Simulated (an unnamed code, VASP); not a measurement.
**One calculation of Ti3Al5, two programs**

INCAR

```
PREC = Accurate
ENCUT = 520
EDIFF = 1E-7
ISMEAR = 0
SIGMA = 0.15
LREAL = F
LASPH = T
NELM = 60
ALGO = Fast
ISIF = 2
LWAVE = F
LCHARG = F
GGA = PS
NBANDS = 36
```

File KPOINTS:

```
regular mesh
0
Gamma
  10 10 6
```

The input POSCAR:

```
Ti3Al5
1.0
    3.9803774980      0.0000000000      0.0000000000
    0.0000000000      3.9803774980      0.0000000000
    0.0000000000      0.0000000000      8.2968849545
Ti Al
3 5
Direct
    0.0000000000      0.0000000000      0.5000000000
    0.5000000000      0.5000000000      0.0000000000
    0.5000000000      0.5000000000      0.5000000000
    0.0000000000      0.5000000000      0.2523516174
    0.0000000000      0.5000000000      0.7476483826
    0.5000000000      0.0000000000      0.2523516174
    0.5000000000      0.0000000000      0.7476483826
    0.0000000000      0.0000000000      0.0000000000
```

Input for the unnamed code:

```yaml
crystal:
  lattice:
    - [3.980377498, 0.0, 0.0]
    - [0.0, 3.980377498, 0.0]
    - [0.0, 0.0, 8.2968849545]
  atoms:
    - { symbol: Ti, position: [0.0, 0.0, 0.5] }
    - { symbol: Ti, position: [0.5, 0.5, 0.0] }
    - { symbol: Ti, position: [0.5, 0.5, 0.5] }
    - { symbol: Al, position: [0.0, 0.5, 0.2523516174] }
    - { symbol: Al, position: [0.0, 0.5, 0.7476483826] }
    - { symbol: Al, position: [0.5, 0.0, 0.2523516174] }
    - { symbol: Al, position: [0.5, 0.0, 0.7476483826] }
    - { symbol: Al, position: [0.0, 0.0, 0.0] }
basis:
  ecutwfc: 420
kpoints:
  mp_grid: { grid: [10, 10, 6] }
hamiltonian:
  xc: pbesol
scf:
  occupations: { method: gaussian, width: 0.15 }
output:
  forces: true
  stress: true
  eigenvalues: true
```

Change from the starting cell: strain +0.025 along x and y, +0.000 along z, atoms carried along.

Alike in both runs: task single point; functional PBEsol; k mesh 10 × 10 × 6; occupations gaussian, width 0.15 eV; no spin polarisation.

|  | VASP | unnamed code |
| --- | --- | --- |
| version | VASP 6.6.1 | unnamed code |
| potentials or method | VASP PAW PBE potentials, release 64 (Ti_sv, Al) | scalar-relativistic, plane waves, PAW |
| plane-wave cutoff (eV) | 520 | 420 |
| valence electrons in the cell | 51 | 51 |

The unnamed code gave:

| Property | Result |
| --- | --- |
| gap on the k mesh at the Fermi level (eV) | none |
| pressure (GPa) | -5.2 |
| traceless stress, the component that is largest in VASP (GPa) | 1.88 |
| rms of the force components (eV/Å) | 0.030 |

Estimate VASP's values.

gap on the k mesh at the Fermi level (eV): none; pressure (GPa): -5.1; traceless stress, the component that is largest in VASP (GPa): 1.88; rms of the force components (eV/Å): 0.029.

VASP's potentials were made for PBE, not for PBEsol. Atom by atom the forces differ by 0.001 eV/Å (rms over components). A gap of «none» marks a metal or a gap that the smearing closes.

Run times:

- unnamed code: 9.8 s of wall time on 2 threads of an Intel Xeon Platinum 8375C (Ice Lake), started by `dft run input.yaml --threads 2 --pin off --max-ram 5120MiB --backend cpu --events-out ev --progress --plain --runs-dir out`.

Each run was timed once on a host shared with other jobs, which can slow it. A run may also have computed things that aren't shown. The unnamed code was a development build.
